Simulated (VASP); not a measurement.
Runs of VASP 6.6.1 on AlN. The structure is that of space group Fm-3m (No. 225), or close to it. The cells are those of the table. 

| task | level | cell | k mesh | grid for exact exchange (PRECFOCK) | share of exact exchange | screening parameter | gap on the mesh (eV) | pressure (GPa) |
| --- | --- | --- | --- | --- | --- | --- | --- | --- |
| single point | r2SCAN | a = 2.884 Å, angles 62.0°, 2 atoms | 10 × 10 × 10 | - | - | - | (a) | (c) |
| single point | r2SCAN | a = 2.876 Å, angles 61.5°, 2 atoms | 10 × 10 × 10 | - | - | - | 4.57 | -14.3 |
| single point | r2SCAN | a = 2.869 Å, angles 61.0°, 2 atoms | 10 × 10 × 10 | - | - | - | 4.89 | -10.2 |
| dielectric tensor | r2SCAN | a = 2.835 Å, angles 58.5°, 2 atoms | 10 × 10 × 10 | - | - | - | 5.39 | - |
| single point | HSE06 | a = 2.835 Å, angles 58.5°, 2 atoms | 8 × 8 × 8 | Normal | 0.25 | 0.2079 1/Å | (b) | 16.0 |
| dielectric tensor | r2SCAN | a = 2.869 Å, angles 61.0°, 2 atoms | 10 × 10 × 10 | - | - | - | 4.89 | - |
| dielectric tensor | r2SCAN | a = 2.855 Å, angles 60.0°, 2 atoms | 10 × 10 × 10 | - | - | - | 5.53 | - |
| dielectric tensor | r2SCAN | a = 2.829 Å, angles 58.0°, 2 atoms | 10 × 10 × 10 | - | - | - | 5.23 | - |

Alike in all rows: potentials or basis VASP PAW PBE potentials, release 64 (Al, N); no spin polarisation; cutoff (eV) 520; smearing gaussian 0.01 eV.

**Question.** Estimate the missing entries.

**Answer.** (a) 4.26; (b) 5.99; (c) -18.1.

Caveats: the structure was generated, so it needn't be the stable form of AlN; the PAW data sets were made with another functional, which shifts forces and pressure a little; the cell stands under tension (at least some runs); the cell stands under pressure (at least some runs).

A k mesh can miss the band edges.

Run times: 8 timed runs behind this (inputs of 2 atoms) needed 54 s to 27 min of wall time each (median 23 min), on one MPI rank of AMD EPYC 7R13 (Zen 3) or AMD EPYC 9R45 (Zen 5). Of these: r2SCAN single point (3 runs), 54 to 55 s each; HSE06 single point, 27 min. Launch command: `mpirun -np 1 vasp_std > vasp.out`. The times give a sense of scale, and aren't a controlled comparison. The hosts were shared with other jobs.
